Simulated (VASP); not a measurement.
A run of VASP 6.6.1 is set up as follows.

INCAR

```
SYSTEM = Y
PREC = Accurate
ENCUT = 520
EDIFF = 1E-6
ISMEAR = 0
SIGMA = 0.15
LREAL = .FALSE.
LASPH = .TRUE.
NELM = 80
ALGO = Fast
ISIF = 2
LWAVE = .FALSE.
LCHARG = .FALSE.
GGA = PS
NBANDS = 18
```

File KPOINTS:

```
Automatic mesh
0
G
  18 18 10
  0 0 0
```

Contents of POSCAR:

```
Y
1.0
    3.7544120790      0.0000000000      0.0000000000
   -1.8772060395      3.2514162367      0.0000000000
    0.0000000000      0.0000000000      5.4366324776
Y
2
Direct
    0.3333333333      0.6666666667      0.2500000000
    0.6666666667      0.3333333333      0.7500000000
```

Potentials or basis: VASP PAW PBE potentials, release 64 (Y_sv).

The run is started by

```sh
$ cat potpaw_PBE.64/Y_sv/POTCAR > POTCAR
$ mpirun -np 1 vasp_std > vasp.out
```

Question: Estimate the pressure.

Answer: -2.3 GPa.

Question: What does it give for the band gap on the k mesh?

Answer: Zero (bands 11 and 12 overlap by 2.01 eV).

Stress tensor (GPa, compression positive):
```
-3.61  0.00  0.00
 0.00 -3.61  0.00
 0.00  0.00  0.34
```

Caveat: the PAW data sets were made with another functional, which shifts forces and pressure a little.

Timing: the PBEsol single point behind this (2 atoms in its input) took 6.8 min of wall time on one MPI rank of AMD EPYC 7R43 (Zen 3). The host was shared with other jobs, which can slow a run.
